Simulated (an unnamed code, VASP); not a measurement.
# One calculation of Sb, two programs

File INCAR:

```
PREC = Accurate
ENCUT = 520
EDIFF = 1E-6
ISMEAR = 0
SIGMA = 0.15
LREAL = False
LASPH = True
NELM = 80
ALGO = Normal
ISIF = 2
LWAVE = False
LCHARG = False
GGA = PE
NBANDS = 12
```

Contents of KPOINTS:

```
regular mesh
0
Gamma
  12 12 12
```

The input POSCAR:

```
Sb
1.0
    2.1828593370      1.2602744258      3.6878400000
   -2.1828593370      1.2602744258      3.6878400000
    0.0000000000     -2.5205488516      3.6878400000
Sb
2
Direct
    0.2336400000      0.2336400000      0.2336400000
    0.7663600000      0.7663600000      0.7663600000
```

Input for the unnamed code:

```yaml
crystal:
  lattice:
    - [2.182859337, 1.2602744258, 3.68784]
    - [-2.182859337, 1.2602744258, 3.68784]
    - [0.0, -2.5205488516, 3.68784]
  atoms:
    - { symbol: Sb, position: [0.23364, 0.23364, 0.23364] }
    - { symbol: Sb, position: [0.76636, 0.76636, 0.76636] }
basis:
  ecutwfc: 420
kpoints:
  mp_grid: { grid: [12, 12, 12] }
hamiltonian:
  xc: pbe
scf:
  occupations: { method: gaussian, width: 0.15 }
output:
  forces: true
  stress: true
  eigenvalues: true
  write_density: true
  write_potential: true
  elf: true
  volumetric_format: npy
```

Change from the starting cell: strain +0.015 along x and y, -0.015 along z, atoms carried along.

Alike in both runs: task single point; functional PBE; k mesh 12 × 12 × 12; occupations gaussian, width 0.15 eV; no spin polarisation.

```csv
,VASP,unnamed code
version,VASP 6.6.1,unnamed code
potentials or method,"VASP PAW PBE potentials, release 64 (Sb)","scalar-relativistic, plane waves, PAW"
plane-wave cutoff (eV),520,420
valence electrons in the cell,10,30
```

The unnamed code gave:

| Quantity | Value |
| --- | --- |
| gap on the k mesh at the Fermi level (eV) | none |
| pressure (GPa) | 2.0 |
| traceless stress, the component that is largest in VASP (GPa) | 0.59 |
| rms of the force components (eV/Å) | 0.107 |

Q: Estimate VASP's values.

A: gap on the k mesh at the Fermi level (eV): none; pressure (GPa): 2.0; traceless stress, the component that is largest in VASP (GPa): 0.55; rms of the force components (eV/Å): 0.130.

Atom by atom the forces differ by 0.023 eV/Å (rms over components). A gap of «none» marks a metal or a gap that the smearing closes. VASP's potentials hold 10 valence electrons a cell and the unnamed code's 30, so a difference there can come from the potentials and not from the codes.

Spin-orbit coupling is off throughout.

Run times:

|  | unnamed code | VASP |
| --- | --- | --- |
| wall time | 14 s | not given |
| run on | 1 thread | 1 core |
| processor | Arm Neoverse V2 | AMD EPYC 9R45 (Zen 5) |
| launch command | `dft run input.yaml --threads 1 --pin off --max-ram 2560MiB --backend cpu --events-out ev --progress --plain --runs-dir out` | `mpirun -np 1 vasp_std > vasp.out` |

Each time is that of a single run on a host shared with other jobs, which can slow it. A run may also have computed things that aren't shown. The unnamed code was a development build.
